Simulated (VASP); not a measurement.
# CsBr (Pm-3m) in VASP: notebook, part 2 of 2

VASP 6.6.1. Earlier steps stand in the parts before.

**6. Relaxation of cell and atoms, PBEsol, target pressure -1 GPa, at which the enthalpy is minimised**

Contents of INCAR:

```
PREC = Accurate ; ENCUT = 500
EDIFF = 1E-7 ; ISMEAR = 0
SIGMA = 0.01 ; LREAL = F
LASPH = T ; NELM = 120
ALGO = Normal ; ISIF = 3
LWAVE = F ; LCHARG = F
GGA = PS ; IBRION = 2
NSW = 80 ; EDIFFG = -0.001
PSTRESS = -10.0 ; GGA_COMPAT = F
NELMIN = 4
```

Contents of KPOINTS:

```
Automatic mesh
0
Gamma
  6 6 6
```

Contents of POSCAR:

```
CsBr
1.0
    4.2421675942      0.0000000000      0.0000000000
    0.0000000000      4.2421675942      0.0000000000
    0.0000000000      0.0000000000      4.2421675942
Cs Br
1 1
Direct
    0.0000000000      0.0000000000      0.0000000000
    0.5000000000      0.5000000000      0.5000000000
```

Potentials or basis: VASP PAW PBE potentials, release 64 (Cs_sv, Br).

Run with:

```bash
$ cat potpaw_PBE.64/Cs_sv/POTCAR potpaw_PBE.64/Br/POTCAR > POTCAR
$ mpirun -np 1 vasp_std > vasp.out
```

OUTCAR:

```text
PREC = Accurate
   ENCUT = 500
   EDIFF = 1E-7
   ISMEAR = 0
   LREAL = F
   LASPH = T
   NELM = 120
   ISIF = 3
   GGA = PS
   IBRION = 2
   NSW = 80
   EDIFFG = -0.001
   PSTRESS = -10.0
   NELMIN = 4

 ion  position               nearest neighbor table
   1  0.000  0.000  0.000-
   2  0.500  0.500  0.500-

  LATTYP: Found a simple cubic cell.
 ALAT       =     4.2421675942

  Lattice vectors:

 A1 = (   4.2421675942,   0.0000000000,   0.0000000000)
 A2 = (   0.0000000000,   4.2421675942,   0.0000000000)
 A3 = (   0.0000000000,   0.0000000000,   4.2421675942)

Analysis of symmetry for initial positions (statically):
=====================================================================
 Subroutine PRICEL returns:
 Original cell was already a primitive cell.

 Routine SETGRP: Setting up the symmetry group for a
 simple cubic supercell.

 Subroutine GETGRP returns: Found 48 space group operations
 (whereof 48 operations were pure point group operations)
 out of a pool of 48 trial point group operations.

The static configuration has the point symmetry O_h .

Analysis of symmetry for dynamics (positions and initial velocities):
=====================================================================
 Subroutine PRICEL returns:
 Original cell was already a primitive cell.

 Routine SETGRP: Setting up the symmetry group for a
 simple cubic supercell.

 Subroutine GETGRP returns: Found 48 space group operations
 (whereof 48 operations were pure point group operations)
 out of a pool of 48 trial point group operations.

The dynamic configuration has the point symmetry O_h .

 Subroutine INISYM returns: Found 48 space group operations
 (whereof 48 operations are pure point group operations),
 and found     1 'primitive' translations

----------------------------------------------------------------------------------------

                                     Primitive cell

[... 94 lines left out ...]
   TEBEG  =    0.0;   TEEND  =   0.0 temperature during run
   PSTRESS=  -10.0 pullay stress
   NELECT =      16.0000    total number of electrons
   NUPDOWN=      -1.0000    fix difference up-down
   EMIN   =  10.00;   EMAX   =-10.00  energy-range for DOS
   EFERMI =   0.00;   METHOD = LEGACY
   ISMEAR =     0;   SIGMA  =   0.01  broadening in eV -4-tet -1-fermi 0-gaus
   EFERMI_NEDOS =   21; number of points for ismear=-14 and -15
   IALGO  =     38    algorithm
   IMIX   =      4    mixing-type and parameters
     AMIX     =   0.40;   BMIX     =  1.00
     AMIX_MAG =   1.60;   BMIX_MAG =  1.00
  volume/ion in A,a.u.               =      38.17       257.59
  Fermi-wavevector in a.u.,A,eV,Ry     =   0.972434  1.837635 12.866060  0.945629
  Thomas-Fermi vector in A             =   2.102733
   LORBIT       =      0    0 simple, 1 ext, 2 COOP (PROOUT), +10 PAW based schemes
   GGA     = PS    functional components
   LHFCALC =     F    Hartree Fock is set to
   AEXX    =    0.0000 exact exchange contribution
   IVDW    =     0    specifies the selected vdW correction
   LEPSILON=     F    determine dielectric tensor
   LRPA    =     F    only Hartree local field effects (RPA)
 conjugate gradient relaxation of ions
 non-spin polarized calculation
 Gauss-broadening in eV      SIGMA  =   0.01
  energy-cutoff  :      500.00
  volume of cell :       76.34
 maximum number of plane-waves:      1956
 NGX is ok and might be reduce to    32
   NGX = 15   NGY = 15   NGZ = 15

--------------------------------------- Ionic step        1  -------------------------------------------

 number of electron      15.9999996 magnetization

 Free energy of the ion-electron system (eV)
  ---------------------------------------------------
  ext. energy  EPLUGINS =         0.00000000
  ---------------------------------------------------
  free energy    TOTEN  =        -6.34716650 eV

  energy without entropy =       -6.34716650  energy(sigma->0) =       -6.34716650

------------------------ aborting loop because EDIFF is reached ----------------------------------------

  FORCE on cell =-STRESS in cart. coord.  units (eV):
  Direction    XX          YY          ZZ          XY          YZ          ZX
  --------------------------------------------------------------------------------------
  -------------------------------------------------------------------------------------
  Total        0.0296339      0.0296339      0.0296339      0.0000000     -0.0000000      0.0000000
  in kB        0.6219223      0.6219223      0.6219223      0.0000000     -0.0000000      0.0000000
  external PRESSURE =      10.6219223 kB  Pullay stress =     -10.0000000 kB
[... 139 lines left out ...]
--------------------------------------- Ionic step        5  -------------------------------------------

 number of electron      16.0000003 magnetization

 Free energy of the ion-electron system (eV)
  ---------------------------------------------------
  ext. energy  EPLUGINS =         0.00000000
  ---------------------------------------------------
  free energy    TOTEN  =        -6.32631853 eV

  energy without entropy =       -6.32631853  energy(sigma->0) =       -6.32631853

 E-fermi :  -0.5795     XC(G=0):  -8.0493

 val. band max:       -0.6447937818   @ k =   0.5000   0.5000   0.0000
 cond. band min:       3.4949497146   @ k =   0.0000   0.0000   0.0000
 fundamental gap:      4.1397434964
 Fermi energy:        -0.5795288176

 k-point     1 :       0.0000    0.0000    0.0000
  band No.  band energies     occupation
      1     -20.4771      2.00000
      2     -12.9748      2.00000
      3      -7.0720      2.00000
      4      -7.0720      2.00000
      5      -7.0720      2.00000
      6      -0.6624      2.00000
      7      -0.6624      2.00000
      8      -0.6624      2.00000
      9       3.4949      0.00000
     10       4.2041      0.00000
     11       4.2041      0.00000
     12       8.2939      0.00000
[... 316 lines left out ...]
  energy  without entropy=       -6.3263185282  energy(sigma->0) =       -6.32631853

  enthalpy is  TOTEN    =        -6.8431422899 eV   P V=       -0.5168237617

 reached required accuracy - stopping structural energy minimisation
```

It took 89 s on 1 thread of AMD EPYC 7R13, shared host; peak memory 0.16 GiB.

What came out:

```yaml
Free_energy: -6.3263 eV
Relaxed_volume: 41.40 Å³/atom
Relaxed_cell: a = 4.359 Å, b = 4.359 Å, c = 4.359 Å, α = 90.00°, β = 90.00°, γ = 90.00°
Space_group_after_relaxing_to_0.1_Å: Pm-3m (No. 221)
Energy_change_on_relaxing_the_run_minimises_the_enthalpy: +10.4 meV/atom
Ionic_steps: 5
Pressure_after_relaxing: -1.0 GPa
Band_gap_on_the_k_mesh: 4.14 eV (least direct gap 4.16 eV)
```

Step by step:
```
step  energy change (eV)  largest force (eV/Å)  pressure (GPa)  volume (Å³)
   1              0.0000                0.0000            0.06        76.34
   2              0.0038                0.0000           -0.47        79.17
   3              0.0299                0.0000           -1.16        84.15
   4              0.0217                0.0000           -1.02        82.94
   5              0.0208                0.0000           -1.00        82.80
```

Final structure:
```xyz
2
Lattice="4.3586 0.0000 0.0000 0.0000 4.3586 0.0000 0.0000 0.0000 4.3586" Properties=species:S:1:pos:R:3 pbc="T T T"
Cs    0.0000    0.0000    0.0000
Br    2.1793    2.1793    2.1793
```

Caveat: the cell is relaxed towards a set pressure, so the run minimises the enthalpy, not the energy; the PAW data sets were made with another functional, which shifts forces and pressure a little; spin-orbit coupling is left out, which moves the levels of the heavy elements. A k mesh can miss the band edges.

**7. Overview**

```tsv
task	cell	smearing	gap on the mesh (eV)	pressure (GPa)
relaxation of cell and atoms	relaxed to 25 GPa from a = 4.242 Å, 2 atoms	gaussian 0.01 eV	3.10	25.0
single point	a = 4.240 Å, 2 atoms	gaussian 0.02 eV	4.44	0.1
single point	a = 4.353 Å, 2 atoms	gaussian 0.01 eV	4.15	-1.0
relaxation of cell and atoms	relaxed to -1 GPa from a = 4.242 Å, 2 atoms	gaussian 0.01 eV	4.14	-1.0
```

Alike in all rows: level PBEsol; potentials or basis VASP PAW PBE potentials, release 64 (Cs_sv, Br); no spin polarisation; k mesh 6 × 6 × 6; cutoff (eV) 500.

Caveats: the PAW data sets were made with another functional, which shifts forces and pressure a little; spin-orbit coupling is left out, which moves the levels of the heavy elements; the cell is relaxed towards a set pressure, so the run minimises the enthalpy, not the energy (at least some runs); the volume moved by over 15 % at a fixed basis, so the end points are rough (at least some runs).

Absolute energies hang on the potentials; compare differences alone.
